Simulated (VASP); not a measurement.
# InGaP2 (Cm) in VASP: single point with LDA

Aim: the single point of InGaP2 with LDA.

All numbers are computed with VASP 6.6.1; they aren't measurements. Logs are shortened: lines on timing, memory, paths and dates and some standing lists are left out, and cuts for length are marked.

## Step 1: The cell of the first run

Symmetry: Cm, No. 8, monoclinic system. The conventional cell has a = 13.126 Å, b = 3.954 Å, c = 6.890 Å, α = 90.00°, β = 99.81°, γ = 90.00°. Within 3.3 Å of In (site symmetry m) lie 4 P at 2.50 to 2.52 Å. In (site symmetry m) has 4 P at 2.50 to 2.52 Å within 3.3 Å. Ga (site symmetry m) has 4 P at 2.34 to 2.36 Å within 3.1 Å. Ga (site symmetry m) has 4 P at 2.33 to 2.37 Å within 3.1 Å. Within 3.1 Å of P (site symmetry m) lie 2 Ga at 2.34 Å and 2 In at 2.50 Å. P (site symmetry m) has 1 Ga at 2.33 Å and 3 In at 2.50 to 2.51 Å within 3.1 Å. P (site symmetry m) has 2 Ga at 2.36 Å and 2 In at 2.52 Å within 3.1 Å. Within 3.1 Å of P (site symmetry m) lie 3 Ga at 2.35 to 2.37 Å and 1 In at 2.52 Å.

## Step 2: Single point, LDA

The input, INCAR:

```
SYSTEM = InGaP2
PREC = Accurate
ENCUT = 500
EDIFF = 1E-6
ISMEAR = 0
SIGMA = 0.02
LREAL = .FALSE.
LASPH = .TRUE.
NELM = 120
ALGO = Normal
ISIF = 2
LWAVE = .FALSE.
LCHARG = .TRUE.
LELF = .TRUE.
LVHAR = .TRUE.
NBANDS = 46
GGA_COMPAT = .FALSE.
```

The input, KPOINTS:

```
regular mesh
0
G
  8 8 4
  0 0 0
```

The input, POSCAR:

```
InGaP2
1.0
    0.0000000000      2.7959749383     -2.7959749382
   -2.8070288657     -5.5929675278     -2.7969925896
   -5.6346343119      2.8034841714      2.8034841714
In Ga P
2 2 4
Direct
    0.7522573515      0.5045147030      0.2551343993
   -0.0027003979     -0.0054007958     -0.0067610557
    0.2479169759      0.4958339518      0.7439745748
    0.5027448842      0.0054897683      0.5056220102
    0.3218882673      0.6437765345      0.4576567628
    0.5583970915      0.1167941831      0.2020778838
    0.8028746997      0.6057493993      0.9188901013
    0.0666211279      0.1332422558      0.6734053236
```

Potentials or basis: VASP PAW LDA potentials, release 64 (In_d, Ga_d, P).

Run with:

```
cat potpaw_LDA.64/In_d/POTCAR potpaw_LDA.64/Ga_d/POTCAR potpaw_LDA.64/P/POTCAR > POTCAR
mpirun -np 1 vasp_std > vasp.out
```

OUTCAR:

```text
SYSTEM = InGaP2
   PREC = Accurate
   ENCUT = 500
   EDIFF = 1E-6
   ISMEAR = 0
   LREAL = .FALSE.
   LASPH = .TRUE.
   NELM = 120
   ISIF = 2

 ion  position               nearest neighbor table
   1  0.752  0.505  0.255-   5 2.50   5 2.50   6 2.51   7 2.52   2 3.95
   2  0.997  0.995  0.993-   6 2.50   6 2.50   7 2.52   8 2.52   1 3.95
   3  0.248  0.496  0.744-   5 2.34   8 2.35   7 2.36   7 2.36
   4  0.503  0.005  0.506-   6 2.33   5 2.34   8 2.37   8 2.37
   5  0.322  0.644  0.458-   4 2.34   3 2.34   1 2.50   1 2.50
   6  0.558  0.117  0.202-   4 2.33   2 2.50   2 2.50   1 2.51
   7  0.803  0.606  0.919-   3 2.36   3 2.36   2 2.52   1 2.52
   8  0.067  0.133  0.673-   3 2.35   4 2.37   4 2.37   2 2.52

  LATTYP: Found a base centered monoclinic cell.
 ALAT       =    13.1263287233
 B/A-ratio  =     0.3012346987
 C/A-ratio  =     0.5248774088
 COS(beta)  =    -0.1703853432

  Lattice vectors:

 A1 = (  -2.8070288657,  -2.7969925895,  -5.5929675278)
 A2 = (  -2.8070288657,  -5.5929675278,  -2.7969925896)
 A3 = (  -5.6346343119,   2.8034841714,   2.8034841714)

Analysis of symmetry for initial positions (statically):
=====================================================================
 Subroutine PRICEL returns:
 Original cell was already a primitive cell.

 Routine SETGRP: Setting up the symmetry group for a
 base centered monoclinic supercell.

 Subroutine GETGRP returns: Found  2 space group operations
 (whereof  2 operations were pure point group operations)
 out of a pool of  4 trial point group operations.

The static configuration has the point symmetry C_1h.

Analysis of symmetry for dynamics (positions and initial velocities):
=====================================================================
 Subroutine PRICEL returns:
 Original cell was already a primitive cell.

 Routine SETGRP: Setting up the symmetry group for a
 base centered monoclinic supercell.

 Subroutine GETGRP returns: Found  2 space group operations
 (whereof  2 operations were pure point group operations)
 out of a pool of  4 trial point group operations.

The dynamic configuration has the point symmetry C_1h.

 Subroutine INISYM returns: Found  2 space group operations
 (whereof  2 operations are pure point group operations),
 and found     1 'primitive' translations

----------------------------------------------------------------------------------------

                                     Primitive cell

  volume of cell :     176.1835

  direct lattice vectors                    reciprocal lattice vectors
     0.000000000  2.795974938 -2.795974938    -0.044490371  0.134118602 -0.223538394
    -2.807028866 -5.592967528 -2.796992590    -0.088980742 -0.089419792 -0.089419792
    -5.634634312  2.803484171  2.803484171    -0.133145906  0.044546624  0.044546624

  length of vectors
     3.954105678  6.854477687  6.889713407     0.264455301  0.154626553  0.147297779

  position of ions in fractional coordinates (direct lattice)
     0.752257351  0.504514703  0.255134399
     0.997299602  0.994599204  0.993238944
     0.247916976  0.495833952  0.743974575
     0.502744884  0.005489768  0.505622010
     0.321888267  0.643776534  0.457656763
     0.558397091  0.116794183  0.202077884
     0.802874700  0.605749399  0.918890101
     0.066621128  0.133242256  0.673405324

  ion indices of the primitive-cell ions
   primitive index   ion index
                 1           1
                 2           2
                 3           3
                 4           4
                 5           5
                 6           6
                 7           7
                 8           8

----------------------------------------------------------------------------------------

 KPOINTS: regular mesh

Automatic generation of k-mesh.
 Grid dimensions read from file:
 generate k-points for:    8    8    4

 Generating k-lattice:

  Cartesian coordinates                     Fractional coordinates (reciprocal lattice)
    -0.005561296  0.016764825 -0.027942299     0.125000000  0.000000000  0.000000000
    -0.011122593 -0.011177474 -0.011177474     0.000000000  0.125000000 -0.000000000
    -0.033286476  0.011136656  0.011136656    -0.000000000  0.000000000  0.250000000

  Length of vectors
     0.033056913  0.019328319  0.036824445

  Shift w.r.t. Gamma in fractional coordinates (k-lattice)
     0.000000000  0.000000000  0.000000000

 Subroutine IBZKPT returns following result:
 ===========================================

 Found     78 irreducible k-points:

 Following reciprocal coordinates:
            Coordinates               Weight
  0.000000  0.000000  0.000000      1.000000
  0.125000  0.000000  0.000000      4.000000
  0.250000  0.000000  0.000000      4.000000
  0.375000  0.000000  0.000000      4.000000
  0.500000  0.000000  0.000000      2.000000
  0.000000  0.125000  0.000000      2.000000
[... 16 lines left out ...]
  0.125000 -0.000000  0.250000      4.000000
  0.250000 -0.000000  0.250000      4.000000
 [... further k-points ...]
   k-points           NKPTS =     78   k-points in BZ     NKDIM =     78   number of bands    NBANDS=     46
   number of dos      NEDOS =    301   number of ions     NIONS =      8
   total plane-waves  NPLWV =  75000
   dimension x,y,z NGX =    30 NGY =   50 NGZ =   50
   dimension x,y,z NGXF=    60 NGYF=  100 NGZF=  100
   ions per type =               2   2   4
   NGX,Y,Z   is equivalent  to a cutoff of  12.61, 12.13, 12.06 a.u.
   NGXF,Y,Z  is equivalent  to a cutoff of  25.23, 24.25, 24.13 a.u.
 SYSTEM =  InGaP2
   PREC   = accura    normal or accurate (medium, high low for compatibility)
   ISTART =      0    job   : 0-new  1-cont  2-samecut
   ICHARG =      2    charge: 1-file 2-atom 10-const
   ISPIN  =      1    spin polarized calculation?
   LNONCOLLINEAR =      F non collinear calculations
   LSORBIT =      F    spin-orbit coupling
   LASPH  =      T    aspherical Exc in radial PAW
   ENCUT  =  500.0 eV  36.75 Ry    6.06 a.u.   7.21 12.50 12.56*2*pi/ulx,y,z
   NELM   =    120;   NELMIN=  2; NELMDL= -5     # of ELM steps
   EDIFF  = 0.1E-05   stopping-criterion for ELM
   LREAL  =      F    real-space projection
   EDIFFG = 0.1E-04   stopping-criterion for IOM
   NSW    =      0    number of steps for IOM
   IBRION =     -1    ionic relax: 0-MD 1-quasi-New 2-CG
   NFREE  =      0    steps in history (QN), initial steepest desc. (CG)
   ISIF   =      2    stress and relaxation
   ISYM   =      2    0-nonsym 1-usesym 2-fastsym
   POTIM  = 0.5000    time-step for ionic-motion
   TEBEG  =    0.0;   TEEND  =   0.0 temperature during run
   PSTRESS=    0.0 pullay stress
   NELECT =      72.0000    total number of electrons
   NUPDOWN=      -1.0000    fix difference up-down
   EMIN   =  10.00;   EMAX   =-10.00  energy-range for DOS
   EFERMI =   0.00;   METHOD = LEGACY
   ISMEAR =     0;   SIGMA  =   0.02  broadening in eV -4-tet -1-fermi 0-gaus
   EFERMI_NEDOS =   21; number of points for ismear=-14 and -15
   IALGO  =     38    algorithm
   IMIX   =      4    mixing-type and parameters
     AMIX     =   0.40;   BMIX     =  1.00
     AMIX_MAG =   1.60;   BMIX_MAG =  1.00
  volume/ion in A,a.u.               =      22.02       148.62
  Fermi-wavevector in a.u.,A,eV,Ry     =   1.214872  2.295775 20.081031  1.475914
  Thomas-Fermi vector in A             =   2.350278
   LORBIT       =      0    0 simple, 1 ext, 2 COOP (PROOUT), +10 PAW based schemes
   GGA     = CA    functional components
   LHFCALC =     F    Hartree Fock is set to
   AEXX    =    0.0000 exact exchange contribution
   IVDW    =     0    specifies the selected vdW correction
   LEPSILON=     F    determine dielectric tensor
   LRPA    =     F    only Hartree local field effects (RPA)
 non-spin polarized calculation
 Gauss-broadening in eV      SIGMA  =   0.02
  energy-cutoff  :      500.00
  volume of cell :      176.18
 maximum number of plane-waves:      4496
 NGX is ok and might be reduce to    30
   NGX = 15   NGY = 25   NGZ = 25

 number of electron      72.0000009 magnetization

 Free energy of the ion-electron system (eV)
  ---------------------------------------------------
  ext. energy  EPLUGINS =         0.00000000
  ---------------------------------------------------
  free energy    TOTEN  =       -40.11751798 eV

  energy without entropy =      -40.11751798  energy(sigma->0) =      -40.11751798

 E-fermi :   5.3151     XC(G=0): -10.0032

 val. band max:        5.1819620304   @ k =   0.0000   0.0000   0.0000
 cond. band min:       6.2292378267   @ k =   0.0000   0.0000   0.0000
 fundamental gap:      1.0472757963
 Fermi energy:         5.3150852547

 k-point     1 :       0.0000    0.0000    0.0000
  band No.  band energies     occupation
      1      -9.7088      2.00000
      2      -9.6976      2.00000
      3      -9.6682      2.00000
      4      -9.6316      2.00000
      5      -9.6273      2.00000
      6      -9.6094      2.00000
[... 38 lines left out ...]
     45       9.7392      0.00000
     46       9.8016      0.00000

 k-point     2 :       0.1250    0.0000    0.0000
  band No.  band energies     occupation
      1      -9.7078      2.00000
      2      -9.6953      2.00000
      3      -9.6669      2.00000
      4      -9.6340      2.00000
      5      -9.6287      2.00000
      6      -9.6102      2.00000
[... 38 lines left out ...]
     45       9.5571      0.00000
     46       9.6892      0.00000

 k-point     3 :       0.2500    0.0000    0.0000
  band No.  band energies     occupation
      1      -9.7068      2.00000
      2      -9.6924      2.00000
      3      -9.6665      2.00000
      4      -9.6459      2.00000
      5      -9.6219      2.00000
      6      -9.6097      2.00000
[... 1018 lines left out ...]
     45       9.8689      0.00000
     46      10.1561      0.00000

 k-point    24 :       0.2500   -0.0000    0.2500
  band No.  band energies     occupation
      1      -9.7072      2.00000
      2      -9.6931      2.00000
      3      -9.6665      2.00000
      4      -9.6455      2.00000
      5      -9.6221      2.00000
      6      -9.6098      2.00000
[... 38 lines left out ...]
     45      10.3960      0.00000
     46      10.7286      0.00000

 [... further k-points ...]
[... 5 lines left out ...]
  --------------------------------------------------------------------------------------
  -------------------------------------------------------------------------------------
  Total        0.0706664      0.0677250      0.0677250      0.0006303     -0.0003413      0.0006303
  in kB        0.6426258      0.6158775      0.6158775      0.0057316     -0.0031038      0.0057315
  external PRESSURE =       0.6247936 kB  Pullay stress =       0.0000000 kB

 VOLUME and BASIS-vectors are now :
 -----------------------------------------------------------------------------
  energy-cutoff  :      500.00
  volume of cell :      176.18
      direct lattice vectors                 reciprocal lattice vectors
     0.000000000  2.795974938 -2.795974938    -0.044490371  0.134118602 -0.223538394
    -2.807028866 -5.592967528 -2.796992590    -0.088980742 -0.089419792 -0.089419792
    -5.634634312  2.803484171  2.803484171    -0.133145906  0.044546624  0.044546624

 POSITION                                       TOTAL-FORCE (eV/Angst)
 -----------------------------------------------------------------------------------
     -2.85378     -0.00318     -2.79915         0.000585      0.000208      0.000208
     -8.38841      0.01019     -2.78578        -0.001363     -0.000636     -0.000636
     -5.58384      0.00571      0.00571         0.000289     -0.000465     -0.000465
     -2.86441      2.79246     -0.00351         0.000008      0.001108      0.001108
     -4.38583     -1.41760     -1.41760         0.001417     -0.000719     -0.000719
     -1.46648      1.47456     -1.32141         0.001600     -0.001394     -0.001394
     -6.87797      1.43297     -1.36300        -0.001485      0.000760      0.000760
     -4.16841      1.32893      1.32893        -0.001052      0.001137      0.001137
 -----------------------------------------------------------------------------------
    total drift:                               -0.000328      0.000122      0.000164

  FREE ENERGIE OF THE ION-ELECTRON SYSTEM (eV)
  ---------------------------------------------------
  free  energy   TOTEN  =       -40.1175179839 eV

  energy  without entropy=      -40.1175179839  energy(sigma->0) =      -40.11751798
```

Run time: 20 min. Hardware: 1 thread of Intel Xeon 8259CL, shared host; peak memory 0.57 GiB.

What came out:

```yaml
Free_energy: -40.1175 eV
Pressure: 0.1 GPa
Band_gap_on_the_k_mesh: 1.05 eV
```

Forces in eV/Å, atoms in the order of the input:
```
In   0.001  0.000  0.000
In  -0.001 -0.001 -0.001
Ga   0.000  0.000  0.000
Ga   0.000  0.001  0.001
P    0.001 -0.001 -0.001
P    0.002 -0.001 -0.001
P   -0.001  0.001  0.001
P   -0.001  0.001  0.001
```

Caveat: spin-orbit coupling is left out, which moves the levels of the heavy elements. A k mesh can miss the band edges.
